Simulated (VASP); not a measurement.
Set up this calculation in VASP 6.6.1, as the native input.

```
Task                   : single point
Functional             : PBEsol
Potentials or basis    : VASP PAW PBE potentials, release 64 (Os, Se)
Cutoff                 : 520 eV
k mesh                 : 10 × 10 × 10
Occupations            : gaussian, width 0.05 eV
Spin                   : collinear spin
Starting moments       : [0.05, 0.0] μB
Dipole correction      : no
Further INCAR settings : ALGO = Normal; EDIFF = 1e-06; NBANDS = 18
```

The structure of OsSe lies in POSCAR:

```
OsSe
1.0
    0.0000000000      2.7491477021      2.7491477021
    2.7219284179      0.0272192842      2.7219284179
    2.7219284179      2.7219284179      0.0272192842
Os Se
1 1
Direct
    0.0000000000      0.0000000000      0.0000000000
    0.2500000000      0.2500000000      0.2500000000
```

One way to write it, as run:

INCAR

```
SYSTEM = OsSe
ALGO = Normal ; EDIFF = 1E-6
ENCUT = 520 ; GGA = PS
ISIF = 2 ; ISMEAR = 0
ISPIN = 2 ; LASPH = .True.
LCHARG = .False. ; LMAXMIX = 4
LORBIT = 11 ; LREAL = .False.
LWAVE = .False. ; MAGMOM = 0.05 0
NBANDS = 18 ; NELM = 150
PREC = Accurate ; SIGMA = 0.05
```

KPOINTS

```
k-points
0
Gamma
  10 10 10
  0 0 0
```

Potentials or basis: VASP PAW PBE potentials, release 64 (Os, Se).

Launch:

```bash
$ cat potpaw_PBE.64/Os/POTCAR potpaw_PBE.64/Se/POTCAR > POTCAR
$ mpirun -np 1 vasp_std > vasp.out
```

It gave:

| Item | Value |
| --- | --- |
| Pressure | 1.2 GPa |
| Largest force | 0.357 eV/Å |
| Band gap on the k mesh | zero (filled and empty bands overlap) |
| Net moment | 0.00 μB per cell |
| Valence electrons inside the program's atomic spheres | Os 7.38; Se 3.96 |

Caveat: the PAW data sets were made with another functional, which shifts forces and pressure a little; spin-orbit coupling is left out, which moves the levels of the heavy elements.

Run time: 3 min on 1 thread of AMD EPYC 7R13 Processor (Zen 3) (shared host), peak memory 0.31 GiB.
